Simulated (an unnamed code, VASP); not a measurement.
Two plane-wave programs on AgRh

The input POSCAR:

```
AgRh
1.0
    2.7400486223      0.0000000000      0.0000000000
   -1.3700243112      2.3729517146      0.0000000000
    0.0000000000      0.0000000000      4.7436129252
Ag Rh
1 1
Direct
    0.0000000000      0.0000000000      0.5000000000
    0.6666666667      0.3333333333      0.0000000000
```

File INCAR.step1:

```
SYSTEM = AgRh
ALGO = Normal
EDIFF = 1E-5
ENCUT = 520
GGA = PE
ISIF = 2
ISMEAR = -1
LASPH = .TRUE.
LCHARG = .FALSE.
LREAL = .FALSE.
LWAVE = .TRUE.
NBANDS = 20
NELM = 80
PREC = Accurate
SIGMA = 0.05
```

File INCAR.step2:

```
SYSTEM = AgRh
ALGO = Normal
EDIFF = 1E-6
ENCUT = 520
GGA = PE
HFSCREEN = 0.2079
ISIF = 2
ISMEAR = -1
ISTART = 1
LASPH = .TRUE.
LCHARG = .FALSE.
LHFCALC = .TRUE.
LREAL = .FALSE.
LWAVE = .FALSE.
NBANDS = 20
NELM = 80
PREC = Accurate
PRECFOCK = Normal
SIGMA = 0.05
```

File KPOINTS:

```
k-points
0
G
  6 6 4
  0 0 0
```

The input input:

```
crystal:
  lattice:
    - [2.7400486223, 0.0, 0.0]
    - [-1.3700243112, 2.3729517146, 0.0]
    - [0.0, 0.0, 4.7436129252]
  atoms:
    - { symbol: Ag, position: [0.0, 0.0, 0.5] }
    - { symbol: Rh, position: [0.6666666667, 0.3333333333, 0.0] }
hamiltonian:
  xc: hse06
  pseudopotentials: { kind: paw }
kpoints:
  mp_grid: { grid: [6, 6, 4] }
scf:
  occupations: { method: fermi_dirac, width: 0.05 }
output:
  forces: true
  stress: true
  eigenvalues: true
  write_density: true
  write_potential: true
  elf: true
  volumetric_format: npy
```

Alike in both runs: task single point; functional HSE06; k mesh 6 × 6 × 4; occupations fermi-dirac, width 0.05 eV; no spin polarisation.

|  | VASP | unnamed code |
| --- | --- | --- |
| version | VASP 6.6.1 | unnamed code |
| potentials or method | VASP PAW PBE potentials, release 64 (Ag, Rh_pv) | unnamed-code PAW |
| plane-wave cutoff (eV) | 520 | 420 |
| valence electrons in the cell | 26 | 36 |

|  | VASP | unnamed code | unnamed code less VASP |
| --- | --- | --- | --- |
| gap on the k mesh at the Fermi level (eV) | none | none | - |
| pressure (GPa) | -0.1 | -0.4 | -0.25 |
| traceless stress, the component that is largest in VASP (GPa) | -1.92 | -1.88 | +0.038 |

A gap of «none» marks a metal or a gap that the smearing closes. With one functional, cell and mesh, what is left measures potentials, basis and numerics. VASP's potentials hold 26 valence electrons a cell and the unnamed code's 36, so a difference there can come from the potentials and not from the codes.

The k mesh is coarse, so the values compare programs but aren't converged.

Time and hardware:

- unnamed code: 33 s of wall time on 1 NVIDIA H100 GPU, with 2 threads of an AMD EPYC 7R13 (Zen 3).

Each time is that of a single run on a shared host, so it is rough. A run may also have computed things that aren't shown. The unnamed code was a development build. These times show the scale of the cost.
